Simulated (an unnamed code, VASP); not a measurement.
# MnS in VASP and in the unnamed code

```xyz
2
Lattice="0.0000 2.4735 2.4735 2.4735 0.0000 2.4735 2.4735 2.4735 0.0000" Properties=species:S:1:pos:R:3 pbc="T T T"
Mn    0.0000    0.0000    0.0000
S     3.7102    3.7102    3.7102
```

Alike in both runs: functional r2SCAN; k mesh 9 × 9 × 9; occupations fermi-dirac, width 0.05 eV; collinear spin; Hubbard terms Mn d U = 6.0 eV.

```csv
,VASP,unnamed code
version,VASP 6.6.1,unnamed code
potentials or method,"VASP PAW PBE potentials, release 64 (Mn_pv, S)",unnamed-code PAW
plane-wave cutoff (eV),520,500
valence electrons in the cell,19,21
task,single point,band structure
```

```tsv
	VASP	unnamed code	unnamed code less VASP
gap on the k mesh at the Fermi level (eV)	none	none	-
net moment per atom (μB)	2.46	2.49	+0.025
size of the moment on the site where the two differ most (μB)	4.54	4.06	-0.484
```

VASP's potentials were made for PBE, not for r2SCAN. Site moments also hang on the region over which each program counts them. The programs project onto different local orbitals, so the same U acts differently, and such runs can settle in different states. A gap of «none» marks a metal or a gap that the smearing closes. VASP's potentials hold 19 valence electrons a cell and the unnamed code's 21, so a difference there can come from the potentials and not from the codes.

Noted on the unnamed code's run: the magnetic or orbital state may not be the lowest.

Run times:

- unnamed code: 5.5 s of wall time on 2 threads of an AMD EPYC 9R45 (Zen 5), started by `dft run input.yaml --threads 2 --pin off --max-ram 5632MiB --backend cpu --events-out ev --progress --plain --runs-dir out`.

Each run was timed once on a shared host, so it is rough. A run may also have computed things that aren't shown. The unnamed code was a development build. These times show the scale of the cost.
